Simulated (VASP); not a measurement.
A run of VASP 6.6.1 is set up as follows.

File POSCAR:

```
TlPd
1.0
    2.7756030000      4.8074830000      0.0000000000
   -2.7756030000      4.8074830000      0.0000000000
    0.0000000000      0.0000000000      4.5944770000
Tl Pd
3 3
Direct
    0.5000000000      0.5000000000      0.0000000000
    0.5000000000      0.0000000000      0.0000000000
    0.0000000000      0.5000000000      0.0000000000
    0.0000000000      0.0000000000      0.0000000000
    0.3333000000      0.3334000000      0.5000000000
    0.6666000000      0.6667000000      0.5000000000
```

File INCAR.step1:

```
SYSTEM = TlPd
ALGO = Normal
EDIFF = 1E-4
ENCUT = 520
GGA = PE
ISMEAR = -1
LASPH = .True.
LCHARG = .False.
LREAL = .False.
LWAVE = .True.
NBANDS = 44
NELM = 60
PREC = Accurate
SIGMA = 0.023
```

File INCAR.step2:

```
SYSTEM = TlPd
ALGO = Normal
EDIFF = 1E-6
ENCUT = 520
ISIF = 2
ISMEAR = -1
ISTART = 1
LASPH = .True.
LCHARG = .False.
LMIXTAU = .True.
LREAL = .False.
LWAVE = .False.
METAGGA = R2SCAN
NBANDS = 44
NELM = 60
PREC = Accurate
SIGMA = 0.023
```

KPOINTS

```
k-points
0
Gamma
  7 7 7
  0 0 0
```

Potentials or basis: VASP PAW PBE potentials, release 64 (Tl_d, Pd).

Launch:

```sh
$ cat potpaw_PBE.64/Tl_d/POTCAR potpaw_PBE.64/Pd/POTCAR > POTCAR
$ cp INCAR.step1 INCAR
$ mpirun -np 1 vasp_std > vasp.out
$ cp INCAR.step2 INCAR
$ mpirun -np 1 vasp_std > vasp.out
```

Problem. Predict the pressure.

Solution. 13.5 GPa.

Problem. Estimate the band gap on the k mesh.

Solution. Zero (an odd number of electrons rules out a gap without spin polarisation).

Stress tensor (GPa, compression positive):
```
18.14  0.00  0.00
 0.00 18.14  0.00
 0.00  0.00  4.23
```

Caveat: the stress differs along the axes, from 4 to 18 GPa; the PAW data sets were made with another functional, which shifts forces and pressure a little; spin-orbit coupling is left out, which moves the levels of the heavy elements.

The r2SCAN single point behind this (6 atoms in its input) took 18 min of wall time on one MPI rank of Intel Xeon 6975P-C. The host was shared, so the time is rough.
